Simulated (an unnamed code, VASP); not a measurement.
# AgBr: VASP and the unnamed code over several settings

```
Ag Br
1.0
     0.00000    2.85089    2.85089
     2.85089    0.00000    2.85089
     2.85089    2.85089    0.00000
Ag Br
1 1
Cartesian
  0.0000 0.0000 0.0000
  2.8509 2.8509 2.8509
```

Single points on this cell with VASP 6.6.1 and the unnamed code. Each row is one pair of runs. Alike in all rows: spin: off; k mesh: 8 × 8 × 8; smearing: fermi-dirac, width 0.05 eV; VASP's potentials, cutoff: VASP PAW PBE potentials, release 64 (Ag, Br), 500 eV; the unnamed code's potentials, cutoff: unnamed-code PAW, 420 eV.

| level | gap on the k mesh at the Fermi level (eV), VASP | gap on the k mesh at the Fermi level (eV), the unnamed code | least direct gap on the mesh (eV), VASP | least direct gap on the mesh (eV), the unnamed code | pressure (GPa), VASP | pressure (GPa), the unnamed code |
| --- | --- | --- | --- | --- | --- | --- |
| PBE+D3(BJ) | 0.67 | 0.67 | 2.68 | 2.68 | 0.7 | 0.7 |
| RPBE | 0.83 | 0.84 | 2.85 | 2.85 | 6.2 | 6.3 |
| SVWN5 | 0.38 | 0.38 | 2.38 | 2.38 | -3.4 | -3.4 |
| RPBE+D4 | 0.83 | 0.84 | 2.85 | 2.85 | 0.6 | 0.7 |
| BLYP | 0.75 | 0.72 | 2.73 | 2.69 | 7.5 | 7.4 |

Gap on the k mesh at the fermi level (eV): the two programs differ by at most 0.027; least direct gap on the mesh (eV): the two programs differ by at most 0.034; pressure (GPa): the two programs differ by at most 0.08.

VASP's potentials hold 18 valence electrons a cell and the unnamed code's 26, so a difference there can come from the potentials and not from the codes.

Wall times: PBE+D3(BJ) single point in the unnamed code, 0.82 s on 2 threads. Between them, the runs used 1 to 2 threads of various Arm Neoverse and Intel Xeon processors. The times give a sense of scale, and aren't a controlled comparison. The hosts were shared, and the unnamed code was a development build.
